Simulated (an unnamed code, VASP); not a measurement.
One calculation of Li, two programs

INCAR

```
SYSTEM = Li
ALGO = Normal
EDIFF = 1E-8
ENCUT = 520
ISIF = 2
ISMEAR = -1
LASPH = .TRUE.
LCHARG = .FALSE.
LEFG = .TRUE.
LREAL = .FALSE.
LWAVE = .FALSE.
NBANDS = 12
NELM = 60
PREC = Accurate
SIGMA = 0.08
```

Contents of KPOINTS:

```
k-points
0
G
  12 12 12
  0 0 0
```

Contents of POSCAR:

```
Li
1.0
    1.4656641558      0.8037930055      7.5638432004
   -1.6353337756      0.8348029849      7.5948531797
   -0.0579793801     -1.8662449905      7.6062036199
Li
3
Direct
    0.0000000000      0.0000000000      0.0000000000
    0.2220000000      0.2220000000      0.2220000000
    0.7780000000      0.7780000000      0.7780000000
```

Input for the unnamed code:

```yaml
crystal:
  lattice:
    - [1.4656641558, 0.8037930055, 7.5638432004]
    - [-1.6353337756, 0.8348029849, 7.5948531797]
    - [-0.0579793801, -1.8662449905, 7.6062036199]
  atoms:
    - { symbol: Li, position: [0.0, 0.0, 0.0] }
    - { symbol: Li, position: [0.222, 0.222, 0.222] }
    - { symbol: Li, position: [0.778, 0.778, 0.778] }
kpoints:
  mp_grid: { grid: [12, 12, 12] }
scf:
  occupations: { method: fermi_dirac, width: 0.08 }
hamiltonian:
  xc: lda
  pseudopotentials: { kind: paw }
output:
  forces: true
  stress: true
  eigenvalues: true
  efg: { contact_densities: true }
```

Change from the starting cell: equal xy, yz and zx shear strains of -2 %, PAW files.

Alike in both runs: task electric field gradients; functional LDA; k mesh 12 × 12 × 12; occupations fermi-dirac, width 0.08 eV; no spin polarisation.

|  | VASP | unnamed code |
| --- | --- | --- |
| version | VASP 6.6.1 | unnamed code |
| potentials or method | VASP PAW LDA potentials, release 64 (Li_sv) | PAW with the unnamed code's default frozen-core files, scalar-relativistic |
| plane-wave cutoff (eV) | 520 | 420 |
| valence electrons in the cell | 9 | 9 |

```csv
,VASP,unnamed code,unnamed code less VASP
rms of the force components (eV/Å),0.006,0.006,-0.0001
```

LDA's correlation is that of Perdew and Zunger in VASP and of Perdew and Wang (1992) in the unnamed code. Atom by atom the forces differ by 0.000 eV/Å (rms over components).

Noted on VASP's run: the cutoff is under 1.25 times that of the potentials, so the pressure is a little rough.

Time and hardware:

- unnamed code: 10 s of wall time on 1 thread of an Intel Xeon 6975P-C (Granite Rapids), started by `dft run input.yaml --threads 1 --pin off --max-ram 4096MiB --backend cpu --events-out ev --progress --plain --runs-dir out`.

Each time is that of a single run on a host shared with other jobs, which can slow it. A run may also have computed things that aren't shown. The unnamed code was a development build. These times show the scale of the cost.
